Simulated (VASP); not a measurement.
# RbCmO2 (R-3m) in VASP: further runs

Runs on RbCmO2. Level: PBE. Tasks: single point.

Everything below comes from runs of VASP 6.6.1. Logs are shortened: lines on timing, memory, paths and dates and some standing lists are left out, and cuts for length are marked.

### Step 1. The cell of the first run

The structure is trigonal, space group R-3m (No. 166). Conventional cell: a = 3.631 Å, b = 3.631 Å, c = 19.800 Å, α = 90.00°, β = 90.00°, γ = 120.00°. Within 4.0 Å of Rb (site symmetry -3m) lie 6 O at 2.97 Å and 6 Rb at 3.63 Å and 6 Cm at 3.91 Å. Within 3.2 Å of Cm (site symmetry -3m) lie 6 O at 2.41 Å. Within 3.2 Å of O (site symmetry 3m) lie 3 Cm at 2.41 Å and 3 Rb at 2.97 Å and 3 O at 3.17 Å.

### Step 2. Single point, PBE, collinear spin (18.84 Å³/atom)

Input file INCAR:

```
SYSTEM = RbCmO2
PREC     = Accurate       ! precision mode
ENCUT    = 520            ! plane-wave cutoff, eV
EDIFF    = 1E-6           ! SCF threshold, eV
ISMEAR   = 0              ! smearing method
SIGMA    = 0.05           ! smearing width, eV
LREAL    = .False.        ! projectors in reciprocal space
LASPH    = .True.         ! aspherical terms in the spheres
NELM     = 150            ! most SCF steps
ALGO     = Normal         ! electronic algorithm
ISIF     = 2              ! what is computed and relaxed
LWAVE    = .False.        ! write WAVECAR
LCHARG   = .False.        ! write CHGCAR
ISPIN    = 2              ! spin polarisation
MAGMOM   = 0 7.01 0 0     ! initial moments
LORBIT   = 11             ! projections on sites
LMAXMIX  = 6              ! l up to which the mixer works
GGA      = PE             ! functional
NBANDS   = 32             ! bands
```

Input file KPOINTS:

```
regular mesh
0
Gamma
  8 8 8
  0 0 0
```

Input file POSCAR:

```
RbCmO2
1.0
    1.8153656198      1.0481018291      6.5999156835
   -1.8153656198      1.0481018291      6.5999156835
    0.0000000000     -2.0962036587      6.5999156835
Rb Cm O
1 1 2
Direct
    0.5000000000      0.5000000000      0.5000000000
    0.0000000000      0.0000000000      0.0000000000
    0.2732063042      0.2732063042      0.2732063042
    0.7267936958      0.7267936958      0.7267936958
```

Potentials or basis: VASP PAW PBE potentials, release 64 (Rb_sv, Cm, O).

Launch:

```bash
$ cat potpaw_PBE.64/Rb_sv/POTCAR potpaw_PBE.64/Cm/POTCAR potpaw_PBE.64/O/POTCAR > POTCAR
$ mpirun -np 1 vasp_std > vasp.out
```

OUTCAR:

```text
SYSTEM = RbCmO2
   PREC = Accurate
   ENCUT = 520
   EDIFF = 1E-6
   ISMEAR = 0
   LREAL = .False.
   LASPH = .True.
   NELM = 150
   ISIF = 2
   ISPIN = 2
   LORBIT = 11
   GGA = PE

 ion  position               nearest neighbor table
   1  0.500  0.500  0.500-   3 2.97   3 2.97   4 2.97   4 2.97   3 2.97   4 2.97   2 3.91   2 3.91
                             2 3.91   2 3.91   2 3.91   2 3.91
   2  0.000  0.000  0.000-   4 2.41   4 2.41   3 2.41   3 2.41   4 2.41   3 2.41   1 3.91   1 3.91
                             1 3.91   1 3.91   1 3.91   1 3.91
   3  0.273  0.273  0.273-   2 2.41   2 2.41   2 2.41   1 2.97   1 2.97   1 2.97
   4  0.727  0.727  0.727-   2 2.41   2 2.41   2 2.41   1 2.97   1 2.97   1 2.97

  LATTYP: Found a trigonal (rhomboedric) cell.
 ALAT       =     6.9248073480
 COS(alpha) =     0.8625506099

  Lattice vectors:

 A1 = (   1.8153656198,   1.0481018291,   6.5999156835)
 A2 = (  -1.8153656198,   1.0481018291,   6.5999156835)
 A3 = (   0.0000000000,  -2.0962036587,   6.5999156835)

Analysis of symmetry for initial positions (statically):
=====================================================================
 Subroutine PRICEL returns:
 Original cell was already a primitive cell.

 Routine SETGRP: Setting up the symmetry group for a
 trigonal (rhombohedral) supercell.

 Subroutine GETGRP returns: Found 12 space group operations
 (whereof 12 operations were pure point group operations)
 out of a pool of 12 trial point group operations.

The static configuration has the point symmetry D_3d.

Analysis of symmetry for dynamics (positions and initial velocities):
=====================================================================
 Subroutine PRICEL returns:
 Original cell was already a primitive cell.

 Routine SETGRP: Setting up the symmetry group for a
 trigonal (rhombohedral) supercell.

 Subroutine GETGRP returns: Found 12 space group operations
 (whereof 12 operations were pure point group operations)
 out of a pool of 12 trial point group operations.

The dynamic configuration has the point symmetry D_3d.

Analysis of structural, dynamic, and magnetic symmetry:
=====================================================================
 Subroutine PRICEL returns:
 Original cell was already a primitive cell.

 Routine SETGRP: Setting up the symmetry group for a
 trigonal (rhombohedral) supercell.

 Subroutine GETGRP returns: Found 12 space group operations
 (whereof 12 operations were pure point group operations)
 out of a pool of 12 trial point group operations.

The overall configuration has the point symmetry D_3d.

 Subroutine INISYM returns: Found 12 space group operations
 (whereof 12 operations are pure point group operations),
 and found     1 'primitive' translations

----------------------------------------------------------------------------------------

                                     Primitive cell

  volume of cell :      75.3455

  direct lattice vectors                    reciprocal lattice vectors
     1.815365620  1.048101829  6.599915683     0.275426611  0.159017628  0.050505696
    -1.815365620  1.048101829  6.599915683    -0.275426611  0.159017628  0.050505696
     0.000000000 -2.096203659  6.599915683     0.000000000 -0.318035256  0.050505696

  length of vectors
     6.924807348  6.924807348  6.924807348     0.322020573  0.322020573  0.322020573

  position of ions in fractional coordinates (direct lattice)
     0.500000000  0.500000000  0.500000000
     0.000000000  0.000000000  0.000000000
     0.273206304  0.273206304  0.273206304
     0.726793696  0.726793696  0.726793696

  ion indices of the primitive-cell ions
   primitive index   ion index
                 1           1
                 2           2
                 3           3
                 4           4

----------------------------------------------------------------------------------------

 KPOINTS: regular mesh

Automatic generation of k-mesh.
 Grid dimensions read from file:
 generate k-points for:    8    8    8

 Generating k-lattice:

  Cartesian coordinates                     Fractional coordinates (reciprocal lattice)
     0.034428326  0.019877203  0.006313212     0.125000000 -0.000000000 -0.000000000
    -0.034428326  0.019877203  0.006313212    -0.000000000  0.125000000 -0.000000000
     0.000000000 -0.039754407  0.006313212    -0.000000000 -0.000000000  0.125000000

  Length of vectors
     0.040252572  0.040252572  0.040252572

  Shift w.r.t. Gamma in fractional coordinates (k-lattice)
     0.000000000  0.000000000  0.000000000

 Subroutine IBZKPT returns following result:
 ===========================================

 Found     65 irreducible k-points:

 Following reciprocal coordinates:
            Coordinates               Weight
  0.000000  0.000000  0.000000      1.000000
  0.125000  0.000000  0.000000      6.000000
  0.250000  0.000000  0.000000      6.000000
  0.375000  0.000000  0.000000      6.000000
  0.500000  0.000000  0.000000      3.000000
  0.125000  0.125000  0.000000      6.000000
[... 16 lines left out ...]
  0.250000  0.125000  0.125000      6.000000
  0.375000  0.125000  0.125000      6.000000
 [... further k-points ...]
   k-points           NKPTS =     65   k-points in BZ     NKDIM =     65   number of bands    NBANDS=     32
   number of dos      NEDOS =    301   number of ions     NIONS =      4
   total plane-waves  NPLWV = 157464
   dimension x,y,z NGX =    54 NGY =   54 NGZ =   54
   dimension x,y,z NGXF=   108 NGYF=  108 NGZF=  108
   ions per type =               1   1   2
   NGX,Y,Z   is equivalent  to a cutoff of  12.96, 12.96, 12.96 a.u.
   NGXF,Y,Z  is equivalent  to a cutoff of  25.93, 25.93, 25.93 a.u.
 SYSTEM =  RbCmO2
   PREC   = accura    normal or accurate (medium, high low for compatibility)
   ISTART =      0    job   : 0-new  1-cont  2-samecut
   ICHARG =      2    charge: 1-file 2-atom 10-const
   ISPIN  =      2    spin polarized calculation?
   LNONCOLLINEAR =      F non collinear calculations
   LSORBIT =      F    spin-orbit coupling
   LASPH  =      T    aspherical Exc in radial PAW
   ENCUT  =  520.0 eV  38.22 Ry    6.18 a.u.  12.88 12.88 12.88*2*pi/ulx,y,z
   NELM   =    150;   NELMIN=  2; NELMDL= -5     # of ELM steps
   EDIFF  = 0.1E-05   stopping-criterion for ELM
   LREAL  =      F    real-space projection
   EDIFFG = 0.1E-04   stopping-criterion for IOM
   NSW    =      0    number of steps for IOM
   IBRION =     -1    ionic relax: 0-MD 1-quasi-New 2-CG
   NFREE  =      0    steps in history (QN), initial steepest desc. (CG)
   ISIF   =      2    stress and relaxation
   ISYM   =      2    0-nonsym 1-usesym 2-fastsym
   POTIM  = 0.5000    time-step for ionic-motion
   TEBEG  =    0.0;   TEEND  =   0.0 temperature during run
   PSTRESS=    0.0 pullay stress
   NELECT =      39.0000    total number of electrons
   NUPDOWN=      -1.0000    fix difference up-down
   EMIN   =  10.00;   EMAX   =-10.00  energy-range for DOS
[... 5 lines left out ...]
     AMIX     =   0.40;   BMIX     =  1.00
     AMIX_MAG =   1.60;   BMIX_MAG =  1.00
  volume/ion in A,a.u.               =      18.84       127.11
  Fermi-wavevector in a.u.,A,eV,Ry     =   1.314450  2.483950 23.507846  1.727778
  Thomas-Fermi vector in A             =   2.444702
   LORBIT       =     11    0 simple, 1 ext, 2 COOP (PROOUT), +10 PAW based schemes
   GGA     = PE    functional components
   LHFCALC =     F    Hartree Fock is set to
   AEXX    =    0.0000 exact exchange contribution
   IVDW    =     0    specifies the selected vdW correction
   LEPSILON=     F    determine dielectric tensor
   LRPA    =     F    only Hartree local field effects (RPA)
 spin polarized calculation
 Gauss-broadening in eV      SIGMA  =   0.05
  energy-cutoff  :      520.00
  volume of cell :       75.35
 maximum number of plane-waves:      2064
 NGX is ok and might be reduce to    54
   NGX = 25   NGY = 25   NGZ = 25

 number of electron      39.0000004 magnetization       6.9999995

 Free energy of the ion-electron system (eV)
  ---------------------------------------------------
  ext. energy  EPLUGINS =         0.00000000
  ---------------------------------------------------
  free energy    TOTEN  =       -38.38616130 eV

  energy without entropy =      -38.38616130  energy(sigma->0) =      -38.38616130

 E-fermi :   5.5626     XC(G=0):  -9.9982

 val. band max:        5.2917345006   @ k =   0.0000   0.0000   0.0000
 cond. band min:       6.4676558032   @ k =   0.0000   0.0000   0.0000
 fundamental gap:      1.1759213025
 Fermi energy:         5.5626466383

 spin component 1

 k-point     1 :       0.0000    0.0000    0.0000
  band No.  band energies     occupation
      1     -45.4634      1.00000
      2     -22.2112      1.00000
      3     -16.0819      1.00000
      4     -15.0105      1.00000
      5     -15.0105      1.00000
      6     -12.1751      1.00000
[... 23 lines left out ...]
     30      11.9267      0.00000
     31      11.9267      0.00000

 k-point     2 :       0.1250    0.0000    0.0000
  band No.  band energies     occupation
      1     -45.4589      1.00000
      2     -22.1875      1.00000
      3     -16.0143      1.00000
      4     -15.2977      1.00000
      5     -15.0424      1.00000
      6     -11.8994      1.00000
[... 740 lines left out ...]
 k-point    24 :       0.3750    0.1250    0.1250
  band No.  band energies     occupation
      1     -45.4478      1.00000
      2     -22.1297      1.00000
      3     -15.9292      1.00000
      4     -15.7432      1.00000
      5     -15.1180      1.00000
      6     -11.5917      1.00000
[... 23 lines left out ...]
     30      11.7383      0.00000
     31      13.1387      0.00000

 [... further k-points ...]

 spin component 2

 k-point     1 :       0.0000    0.0000    0.0000
  band No.  band energies     occupation
      1     -41.7605      1.00000
      2     -22.2038      1.00000
      3     -14.1705      1.00000
      4     -12.2971      1.00000
      5     -12.2971      1.00000
      6     -12.1139      1.00000
[... 23 lines left out ...]
     30      12.1434      0.00000
     31      12.4406      0.00000

 k-point     2 :       0.1250    0.0000    0.0000
  band No.  band energies     occupation
      1     -41.7544      1.00000
      2     -22.1801      1.00000
      3     -14.0682      1.00000
      4     -13.1141      1.00000
      5     -12.3385      1.00000
      6     -11.3340      1.00000
[... 740 lines left out ...]
 k-point    24 :       0.3750    0.1250    0.1250
  band No.  band energies     occupation
      1     -41.7398      1.00000
      2     -22.1224      1.00000
      3     -14.0085      1.00000
      4     -13.6328      1.00000
      5     -12.4361      1.00000
      6     -11.0398      1.00000
[... 23 lines left out ...]
     30      12.0842      0.00000
     31      13.3686      0.00000

 [... further k-points ...]

 [bands above 31 left out]

------------------------ aborting loop because EDIFF is reached ----------------------------------------

  FORCE on cell =-STRESS in cart. coord.  units (eV):
  Direction    XX          YY          ZZ          XY          YZ          ZX
  --------------------------------------------------------------------------------------
  -------------------------------------------------------------------------------------
  Total       -0.0650975     -0.0650975      0.0077935      0.0000000     -0.0000000      0.0000000
  in kB       -1.3842593     -1.3842593      0.1657243      0.0000000     -0.0000000      0.0000000
  external PRESSURE =      -0.8675981 kB  Pullay stress =       0.0000000 kB

 VOLUME and BASIS-vectors are now :
 -----------------------------------------------------------------------------
  energy-cutoff  :      520.00
  volume of cell :       75.35
      direct lattice vectors                 reciprocal lattice vectors
     1.815365620  1.048101829  6.599915683     0.275426611  0.159017628  0.050505696
    -1.815365620  1.048101829  6.599915683    -0.275426611  0.159017628  0.050505696
     0.000000000 -2.096203659  6.599915683     0.000000000 -0.318035256  0.050505696

 POSITION                                       TOTAL-FORCE (eV/Angst)
 -----------------------------------------------------------------------------------
      0.00000     -0.00000      9.89987         0.000000      0.000000      0.000000
      0.00000      0.00000      0.00000        -0.000000      0.000000      0.000000
      0.00000     -0.00000      5.40942        -0.000000     -0.000000      0.007140
      0.00000     -0.00000     14.39033        -0.000000      0.000000     -0.007140
 -----------------------------------------------------------------------------------
    total drift:                               -0.000000      0.000000     -0.000000

  FREE ENERGIE OF THE ION-ELECTRON SYSTEM (eV)
  ---------------------------------------------------
  free  energy   TOTEN  =       -38.3861613049 eV

  energy  without entropy=      -38.3861613049  energy(sigma->0) =      -38.38616130

 total charge

# of ion       s       p       d       f       tot
--------------------------------------------------
    1        1.946   5.348   0.043   0.000   7.337
    2        2.143   6.326   0.678   7.100  16.248
    3        1.559   3.408   0.000   0.000   4.967
    4        1.559   3.408   0.000   0.000   4.967
--------------------------------------------------
tot          7.207  18.490   0.721   7.100  33.518

 magnetization (x)

# of ion       s       p       d       f       tot
--------------------------------------------------
    1        0.001   0.002   0.004   0.000   0.007
    2        0.020  -0.093   0.090   6.687   6.704
    3        0.000  -0.000   0.000   0.000  -0.000
    4        0.000  -0.000   0.000   0.000  -0.000
--------------------------------------------------
tot          0.021  -0.091   0.094   6.687   6.711
```

It took 23 min on 1 thread of Intel Xeon 6975P-C, shared host; peak memory 0.73 GiB.

What came out:

| Item | Value |
| --- | --- |
| Free energy | -38.3862 eV |
| Pressure | -0.1 GPa |
| Largest force | 0.007 eV/Å |
| Band gap on the k mesh | 1.18 eV |
| Net moment | 7.00 μB per cell |
| Site moments | Rb +0.01; Cm +6.70; O -0.00 μB |
| Valence electrons inside the program's atomic spheres | Rb 7.34; Cm 16.25; O 4.97 |

Forces on the atoms (eV/Å):
```
Rb   0.000  0.000  0.000
Cm   0.000  0.000  0.000
O    0.000  0.000  0.007
O    0.000  0.000 -0.007
```

Stress tensor (GPa, compression positive):
```
-0.14  0.00  0.00
 0.00 -0.14  0.00
 0.00  0.00  0.02
```

Caveat: the magnetic or orbital state may not be the lowest; spin-orbit coupling is left out, which moves the levels of the heavy elements.

(Part 1 of 2 ends here.)
